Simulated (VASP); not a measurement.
# Te2W in VASP: notebook

Te2W is run at these levels: PBE+D3(BJ); tasks: single point.

Everything below comes from runs of VASP 6.6.1. Logs are shortened: lines on timing, memory, paths and dates and some standing lists are left out, and cuts for length are marked.

### 1 The cell of the first run

The cell holds a slab with vacuum, 3 atoms: a = 3.568 Å, b = 3.568 Å, c = 32.000 Å, α = 90.00°, β = 90.00°, γ = 120.00°.

### 2 Single point, PBE+D3(BJ)

File INCAR:

```
SYSTEM = Te2W
PREC = Accurate
ENCUT = 400
EDIFF = 1E-6
ISMEAR = 0
SIGMA = 0.02
LREAL = .False.
LASPH = .True.
NELM = 120
ALGO = Normal
ISIF = 2
LWAVE = .False.
LCHARG = .True.
LDIPOL = .True.
IDIPOL = 3
DIPOL = 0.5 0.5 0.500
GGA = PE
IVDW = 12
LELF = .True.
LVHAR = .True.
LVACPOTAV = .True.
NBANDS = 20
GGA_COMPAT = .False.
NELMDL = -8
```

File KPOINTS:

```
Automatic mesh
0
Gamma
  9 9 1
  0 0 0
```

File POSCAR:

```
Te2W
1.0
    3.5680000000      0.0000000000      0.0000000000
   -1.7840000000      3.0899786407      0.0000000000
    0.0000000000      0.0000000000     32.0000000000
W Te
1 2
Direct
    0.0000000000      0.0000000000      0.5000000000
    0.3333333333      0.6666666667      0.5570000000
    0.3333333333      0.6666666667      0.4430000000
```

Potentials or basis: VASP PAW PBE potentials, release 64 (W_sv, Te).

Launch:

```console
cat potpaw_PBE.64/W_sv/POTCAR potpaw_PBE.64/Te/POTCAR > POTCAR
mpirun -np 1 vasp_std > vasp.out
```

OUTCAR:

```text
SYSTEM = Te2W
   PREC = Accurate
   ENCUT = 400
   EDIFF = 1E-6
   ISMEAR = 0
   LREAL = .False.
   LASPH = .True.
   NELM = 120
   ISIF = 2
   GGA = PE
   IVDW = 12
   NELMDL = -8
 IVDW          = 12

 ion  position               nearest neighbor table
   1  0.000  0.000  0.500-   2 2.75   3 2.75   2 2.75   3 2.75   2 2.75   3 2.75
   2  0.333  0.667  0.557-   1 2.75   1 2.75   1 2.75   3 3.65
   3  0.333  0.667  0.443-   1 2.75   1 2.75   1 2.75   2 3.65

  LATTYP: Found a hexagonal cell.
 ALAT       =     3.5680000000
 C/A-ratio  =     8.9686098655

  Lattice vectors:

 A1 = (   3.5680000000,   0.0000000000,   0.0000000000)
 A2 = (  -1.7840000000,   3.0899786407,   0.0000000000)
 A3 = (   0.0000000000,   0.0000000000,  32.0000000000)

Analysis of symmetry for initial positions (statically):
=====================================================================
 Subroutine PRICEL returns:
 Original cell was already a primitive cell.

 Routine SETGRP: Setting up the symmetry group for a
 hexagonal supercell.

 Subroutine GETGRP returns: Found 12 space group operations
 (whereof 12 operations were pure point group operations)
 out of a pool of 24 trial point group operations.

The static configuration has the point symmetry D_3h.

Analysis of symmetry for dynamics (positions and initial velocities):
=====================================================================
 Subroutine PRICEL returns:
 Original cell was already a primitive cell.

 Routine SETGRP: Setting up the symmetry group for a
 hexagonal supercell.

 Subroutine GETGRP returns: Found 12 space group operations
 (whereof 12 operations were pure point group operations)
 out of a pool of 24 trial point group operations.

The dynamic configuration has the point symmetry D_3h.

 Subroutine INISYM returns: Found 12 space group operations
 (whereof 12 operations are pure point group operations),
 and found     1 'primitive' translations

----------------------------------------------------------------------------------------

                                     Primitive cell

  volume of cell :     352.8014

  direct lattice vectors                    reciprocal lattice vectors
     3.568000000  0.000000000  0.000000000     0.280269058  0.161813416  0.000000000
    -1.784000000  3.089978641  0.000000000     0.000000000  0.323626833  0.000000000
     0.000000000  0.000000000 32.000000000     0.000000000  0.000000000  0.031250000

  length of vectors
     3.568000000  3.568000000 32.000000000     0.323626833  0.323626833  0.031250000

  position of ions in fractional coordinates (direct lattice)
     0.000000000  0.000000000  0.500000000
     0.333333333  0.666666667  0.557000000
     0.333333333  0.666666667  0.443000000

  ion indices of the primitive-cell ions
   primitive index   ion index
                 1           1
                 2           2
                 3           3

----------------------------------------------------------------------------------------

 KPOINTS: Automatic mesh

Automatic generation of k-mesh.
 Grid dimensions read from file:
 generate k-points for:    9    9    1

 Generating k-lattice:

  Cartesian coordinates                     Fractional coordinates (reciprocal lattice)
     0.031141006  0.017979268  0.000000000     0.111111111  0.000000000  0.000000000
     0.000000000  0.035958537  0.000000000     0.000000000  0.111111111  0.000000000
     0.000000000  0.000000000  0.031250000     0.000000000  0.000000000  1.000000000

  Length of vectors
     0.035958537  0.035958537  0.031250000

  Shift w.r.t. Gamma in fractional coordinates (k-lattice)
     0.000000000  0.000000000  0.000000000

 Subroutine IBZKPT returns following result:
 ===========================================

 Found     12 irreducible k-points:

 Following reciprocal coordinates:
            Coordinates               Weight
  0.000000  0.000000  0.000000      1.000000
  0.111111 -0.000000  0.000000      6.000000
  0.222222 -0.000000  0.000000      6.000000
  0.333333  0.000000  0.000000      6.000000
  0.444444 -0.000000  0.000000      6.000000
  0.111111  0.111111  0.000000      6.000000
  0.222222  0.111111  0.000000     12.000000
  0.333333  0.111111  0.000000     12.000000
  0.444444  0.111111  0.000000      6.000000
  0.222222  0.222222  0.000000      6.000000
  0.333333  0.222222  0.000000     12.000000
  0.333333  0.333333  0.000000      2.000000
   k-points           NKPTS =     12   k-points in BZ     NKDIM =     12   number of bands    NBANDS=     20
   number of dos      NEDOS =    301   number of ions     NIONS =      3
   total plane-waves  NPLWV = 120960
   dimension x,y,z NGX =    24 NGY =   24 NGZ =  210
   dimension x,y,z NGXF=    48 NGYF=   48 NGZF=  420
   ions per type =               1   2
   NGX,Y,Z   is equivalent  to a cutoff of  11.18, 11.18, 10.91 a.u.
   NGXF,Y,Z  is equivalent  to a cutoff of  22.36, 22.36, 21.82 a.u.
 SYSTEM =  Te2W
   PREC   = accura    normal or accurate (medium, high low for compatibility)
   ISTART =      0    job   : 0-new  1-cont  2-samecut
   ICHARG =      2    charge: 1-file 2-atom 10-const
   ISPIN  =      1    spin polarized calculation?
   LNONCOLLINEAR =      F non collinear calculations
   LSORBIT =      F    spin-orbit coupling
   LASPH  =      T    aspherical Exc in radial PAW
   ENCUT  =  400.0 eV  29.40 Ry    5.42 a.u.   5.82  5.82 52.18*2*pi/ulx,y,z
   NELM   =    120;   NELMIN=  2; NELMDL= -8     # of ELM steps
   EDIFF  = 0.1E-05   stopping-criterion for ELM
   LREAL  =      F    real-space projection
   EDIFFG = 0.1E-04   stopping-criterion for IOM
   NSW    =      0    number of steps for IOM
   IBRION =     -1    ionic relax: 0-MD 1-quasi-New 2-CG
   NFREE  =      0    steps in history (QN), initial steepest desc. (CG)
   ISIF   =      2    stress and relaxation
   ISYM   =      2    0-nonsym 1-usesym 2-fastsym
   POTIM  = 0.5000    time-step for ionic-motion
   TEBEG  =    0.0;   TEEND  =   0.0 temperature during run
   PSTRESS=    0.0 pullay stress
   NELECT =      26.0000    total number of electrons
   NUPDOWN=      -1.0000    fix difference up-down
   EMIN   =  10.00;   EMAX   =-10.00  energy-range for DOS
   EFERMI =   0.00;   METHOD = LEGACY
   ISMEAR =     0;   SIGMA  =   0.02  broadening in eV -4-tet -1-fermi 0-gaus
   EFERMI_NEDOS =   21; number of points for ismear=-14 and -15
   IALGO  =     38    algorithm
   IMIX   =      4    mixing-type and parameters
     AMIX     =   0.40;   BMIX     =  1.00
     AMIX_MAG =   1.60;   BMIX_MAG =  1.00
  volume/ion in A,a.u.               =     117.60       793.61
  Fermi-wavevector in a.u.,A,eV,Ry     =   0.686366  1.297044  6.409684  0.471098
  Thomas-Fermi vector in A             =   1.766574
   LORBIT       =      0    0 simple, 1 ext, 2 COOP (PROOUT), +10 PAW based schemes
   GGA     = PE    functional components
   LHFCALC =     F    Hartree Fock is set to
   AEXX    =    0.0000 exact exchange contribution
   IVDW    =    12    specifies the selected vdW correction
   LEPSILON=     F    determine dielectric tensor
   LRPA    =     F    only Hartree local field effects (RPA)
 non-spin polarized calculation
 Gauss-broadening in eV      SIGMA  =   0.02
  energy-cutoff  :      400.00
  volume of cell :      352.80
 maximum number of plane-waves:      6437
 NGX is ok and might be reduce to    24
   NGX = 11   NGY = 11   NGZ =105

 dipolmoment           0.000000      0.000000      0.000000 electrons x Angstroem

 number of electron      26.0000004 magnetization

 dipolmoment           0.000000      0.000000     -0.000000 electrons x Angstroem

 Free energy of the ion-electron system (eV)
  ---------------------------------------------------
  ext. energy  EPLUGINS =         0.00000000
  ---------------------------------------------------
  free energy    TOTEN  =       -19.43162803 eV

  energy without entropy =      -19.43162803  energy(sigma->0) =      -19.43162803

 E-fermi :  -1.8476     XC(G=0):  -2.6506

 val. band max:       -1.9914763314   @ k =   0.3333   0.3333   0.0000
 cond. band min:      -0.9396062244   @ k =   0.3333   0.3333   0.0000
 fundamental gap:      1.0518701069
 Fermi energy:        -1.8475562803

 k-point     1 :       0.0000    0.0000    0.0000
  band No.  band energies     occupation
      1     -75.9919      2.00000
      2     -40.1848      2.00000
      3     -40.1541      2.00000
      4     -40.1541      2.00000
      5     -14.9175      2.00000
      6     -13.7867      2.00000
[... 12 lines left out ...]
     19       2.2680      0.00000
     20       2.7054      0.00000

 k-point     2 :       0.1111   -0.0000    0.0000
  band No.  band energies     occupation
      1     -75.9916      2.00000
      2     -40.1826      2.00000
      3     -40.1648      2.00000
      4     -40.1567      2.00000
      5     -14.7440      2.00000
      6     -13.6734      2.00000
[... 12 lines left out ...]
     19       2.4753      0.00000
     20       2.9145      0.00000

 k-point     3 :       0.2222   -0.0000    0.0000
  band No.  band energies     occupation
      1     -75.9907      2.00000
      2     -40.1920      2.00000
      3     -40.1772      2.00000
      4     -40.1632      2.00000
      5     -14.2539      2.00000
      6     -13.3561      2.00000
[... 12 lines left out ...]
     19       3.0551      0.00000
     20       3.4828      0.00000

 k-point     4 :       0.3333    0.0000    0.0000
  band No.  band energies     occupation
      1     -75.9897      2.00000
      2     -40.2227      2.00000
      3     -40.1710      2.00000
      4     -40.1706      2.00000
      5     -13.5610      2.00000
      6     -12.9209      2.00000
[... 153 lines left out ...]
 k-point    11 :       0.3333    0.2222    0.0000
  band No.  band energies     occupation
      1     -75.9888      2.00000
      2     -40.2319      2.00000
      3     -40.1972      2.00000
      4     -40.1652      2.00000
      5     -12.7186      2.00000
      6     -12.4066      2.00000
[... 12 lines left out ...]
     19       3.8583      0.00000
     20       4.8207      0.00000

 k-point    12 :       0.3333    0.3333    0.0000
  band No.  band energies     occupation
      1     -75.9887      2.00000
      2     -40.2230      2.00000
      3     -40.2127      2.00000
      4     -40.1642      2.00000
      5     -12.5410      2.00000
      6     -12.2965      2.00000
[... 12 lines left out ...]
     19       2.8774      0.00000
     20       5.0180      0.00000

------------------------ aborting loop because EDIFF is reached ----------------------------------------

 Edisp (eV)   -1.12748

 E8    (eV) :    -0.5637

  FORCE on cell =-STRESS in cart. coord.  units (eV):
  Direction    XX          YY          ZZ          XY          YZ          ZX
  --------------------------------------------------------------------------------------
  -------------------------------------------------------------------------------------
  Total      -1.62118    -1.62118    -1.14432     0.00000     0.00000     0.00000
  in kB      -7.36228    -7.36228    -5.19669     0.00000     0.00000     0.00000
  external pressure =       -6.64 kB  Pullay stress =        0.00 kB

 VOLUME and BASIS-vectors are now :
 -----------------------------------------------------------------------------
  energy-cutoff  :      400.00
  volume of cell :      352.80
      direct lattice vectors                 reciprocal lattice vectors
     3.568000000  0.000000000  0.000000000     0.280269058  0.161813416  0.000000000
    -1.784000000  3.089978641  0.000000000     0.000000000  0.323626833  0.000000000
     0.000000000  0.000000000 32.000000000     0.000000000  0.000000000  0.031250000

 POSITION                                       TOTAL-FORCE (eV/Angst)
 -----------------------------------------------------------------------------------
      0.00000      0.00000     16.00000        -0.000000      0.000000      0.000000
     -0.00000      2.05999     17.82400         0.000000     -0.000000     -0.307902
     -0.00000      2.05999     14.17600         0.000000      0.000000      0.307902
 -----------------------------------------------------------------------------------
    total drift:                                0.000000     -0.000000     -0.000000

  FREE ENERGIE OF THE ION-ELECTRON SYSTEM (eV)
  ---------------------------------------------------
  free  energy   TOTEN  =       -20.5591082320 eV

  energy  without entropy=      -20.5591082320  energy(sigma->0) =      -20.55910823

 vacuum level on the upper side and lower side of the slab         2.684         2.684
```

Wall time 1.7 min (1 thread of Intel Xeon (Emerald Rapids), shared host); peak memory 0.35 GiB.

What came out:

```yaml
Free_energy: -20.5591 eV
Largest_force: 0.308 eV/Å
Band_gap_on_the_k_mesh: 1.05 eV
Dispersion_energy_per_atom: -0.376 eV
```

Forces in eV/Å, atoms in the order of the input:
```
W    0.000  0.000  0.000
Te   0.000  0.000 -0.308
Te   0.000  0.000  0.308
```

Levels at points of the mesh, in eV from the valence-band top:
```tsv
k point	band 11	band 12	band 13	band 14	band 15	band 16
(0.00, 0.00, 0.00)	-0.90	-0.90	-0.51	2.99	2.99	3.24
```

Caveat: spin-orbit coupling is left out, which moves the levels of the heavy elements.

[end of part 1 of 2]
